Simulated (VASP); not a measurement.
Wanted: the native input for a VASP 6.6.1 run.

```yaml
Task: single point
Functional: LDA
Potentials_or_basis: VASP PAW LDA potentials, release 64 (H, Cl)
Cutoff: 520 eV
k_mesh: 16 × 16 × 16
Occupations: gaussian, width 0.15 eV
Spin: no spin polarisation
Dipole_correction: no
Further_INCAR_settings: ALGO = Normal; EDIFF = 1e-07; NBANDS = 11
```

The structure of HCl lies in POSCAR:

```
HCl
1.0
    0.0000000000      2.8059375000      2.8059375000
    2.8059375000      0.0000000000      2.8059375000
    2.8059375000      2.8059375000      0.0000000000
H Cl
1 1
Direct
    0.0000000000      0.0000000000      0.0000000000
    0.5000000000      0.5000000000      0.5000000000
```

This cell differs from its parent crystal: strain +0.025 along x and y, +0.025 along z.

One way to write it, as run:

INCAR

```
SYSTEM = HCl
PREC = Accurate ; ENCUT = 520
EDIFF = 1E-7 ; ISMEAR = 0
SIGMA = 0.15 ; LREAL = .FALSE.
LASPH = .TRUE. ; NELM = 60
ALGO = Normal ; ISIF = 2
LWAVE = .FALSE. ; LCHARG = .TRUE.
LELF = .TRUE. ; LVHAR = .TRUE.
NBANDS = 11
```

KPOINTS

```
regular mesh
0
G
  16 16 16
  0 0 0
```

Potentials or basis: VASP PAW LDA potentials, release 64 (H, Cl).

Launch:

```console
$ cat potpaw_LDA.64/H/POTCAR potpaw_LDA.64/Cl/POTCAR > POTCAR
$ mpirun -np 1 vasp_std > vasp.out
```

Results of the run:

The pressure is -10.7 GPa and the band gap on the k mesh is zero (filled and empty bands touch).

Caveat: the cell differs from its parent crystal (strain +0.025 along x and y, +0.025 along z); the cell stands under tension; the nearest neighbours stand farther apart than a usual bond; semilocal functionals underestimate gaps, and a narrow one can read as zero.

Wall time 32 s on 1 thread of Intel(R) Xeon(R) 6975P-C (Granite Rapids), on a shared host, peak memory 0.18 GiB.
